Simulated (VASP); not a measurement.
Write the native input for VASP 6.6.1 that does the following.

| Property | Result |
| --- | --- |
| Task | single point |
| Functional | r2SCAN |
| Potentials or basis | VASP PAW PBE potentials, release 64 (Cl, I, Li_sv) |
| Cutoff | 520 eV |
| k mesh | 8 × 8 × 8 |
| Occupations | gaussian, width 0.01 eV |
| Spin | no spin polarisation |
| Dipole correction | no |
| Further INCAR settings | ALGO = Normal; EDIFF = 1e-06; NBANDS = 18 |

The system is Li2ICl.

```
Cl I Li
1.0
     1.96525    1.14958    6.42422
    -1.96525    1.14958    6.42422
     0.00000   -2.29916    6.42422
Cl I Li
1 1 2
Cartesian
  1.9652 1.1496 6.4242
  0.0000 0.0000 9.6363
  0.0000 0.0161 5.0175
  0.0000 -0.0161 14.2552
```

This cell differs from its parent crystal: uniaxial x strain -1.3%.

One way to write it, as run:

POSCAR

```
Li2ICl
1.0
    1.9652463282      1.1495800371      6.4242248638
   -1.9652463282      1.1495800371      6.4242248638
    0.0000000000     -2.2991600742      6.4242248638
Cl I Li
1 1 2
Direct
    1.0000000000      0.0000000000      0.0000000000
    0.5000000000      0.5000000000      0.5000000000
    0.2626805652      0.2626805652      0.2556674602
    0.7373194348      0.7373194348      0.7443325398
```

INCAR.step1

```
ALGO = Normal ; EDIFF = 1E-4
ENCUT = 520 ; GGA = PE
ISMEAR = 0 ; LASPH = True
LCHARG = False ; LREAL = False
LWAVE = True ; NBANDS = 18
NELM = 100 ; PREC = Accurate
SIGMA = 0.01
```

INCAR.step2

```
ALGO = Normal ; EDIFF = 1E-6
ENCUT = 520 ; ISIF = 2
ISMEAR = 0 ; ISTART = 1
LASPH = True ; LCHARG = False
LMIXTAU = True ; LREAL = False
LWAVE = False ; METAGGA = R2SCAN
NBANDS = 18 ; NELM = 100
PREC = Accurate ; SIGMA = 0.01
```

KPOINTS

```
k-points
0
Gamma
  8 8 8
```

Potentials or basis: VASP PAW PBE potentials, release 64 (Cl, I, Li_sv).

Run with:

```sh
$ cat potpaw_PBE.64/Cl/POTCAR potpaw_PBE.64/I/POTCAR potpaw_PBE.64/Li_sv/POTCAR > POTCAR
$ cp INCAR.step1 INCAR
$ mpirun -np 1 vasp_std > vasp.out
$ cp INCAR.step2 INCAR
$ mpirun -np 1 vasp_std > vasp.out
```

It gave:

```
Largest force          : 0.013 eV/Å
Band gap on the k mesh : 4.03 eV
```

Caveat: the cell differs from its parent crystal (uniaxial x strain -1.3%); the PAW data sets were made with another functional, which shifts forces and pressure a little; spin-orbit coupling is left out, which moves the levels of the heavy elements.

Run time: 38 min on 1 thread of Intel(R) Xeon(R) Platinum 8488C (Sapphire Rapids), on a shared host, peak memory 0.59 GiB.
